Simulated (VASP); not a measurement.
Runs of VASP 6.6.1 on Ir. The structure is that of space group Fm-3m (No. 225), or close to it. The cells are those of the table. 

```csv
task,cell,gap on the mesh (eV),pressure (GPa)
relaxation of cell and atoms,"relaxed to 130 GPa from a = 2.525 Å, angles 60.0°, 1 atom",none,130.0
relaxation of cell and atoms,"relaxed from a = 2.695 Å, angles 60.0°, 1 atom",none,0.0
relaxation of cell and atoms,"relaxed to 130 GPa from a = 2.523 Å, angles 60.0°, 1 atom",none,130.0
single point,"a = 2.523 Å, angles 60.0°, 1 atom",none,136.9
single point,"a = 2.695 Å, angles 60.0°, 1 atom",none,(a)
```

Alike in all rows: level LDA; potentials or basis VASP PAW LDA potentials, release 64 (Ir); no spin polarisation; k mesh 18 × 18 × 18; cutoff (eV) 500; smearing fermi-dirac 0.08 eV.

Question: Fill in the values left out.

Answer: (a) 2.6.

Caveats: spin-orbit coupling is left out, which moves the levels of the heavy elements; the cell is relaxed towards a set pressure, so the run minimises the enthalpy, not the energy (at least some runs); the cell stands under pressure (at least some runs).

A k mesh can miss the band edges, and the runs leave out spin-orbit coupling on Ir.

A gap of «none» marks levels without a gap at the run's occupations.

Wall time of the runs: LDA single point (2 runs), 16 to 29 s each; LDA cell relaxation (3 runs), 24 to 34 s each. They ran on one MPI rank of Intel Xeon (Emerald Rapids) or Intel Xeon 8481C. Launch command: `mpirun -np 1 vasp_std > vasp.out`. The times give a sense of scale, and aren't a controlled comparison. The hosts were shared with other jobs.
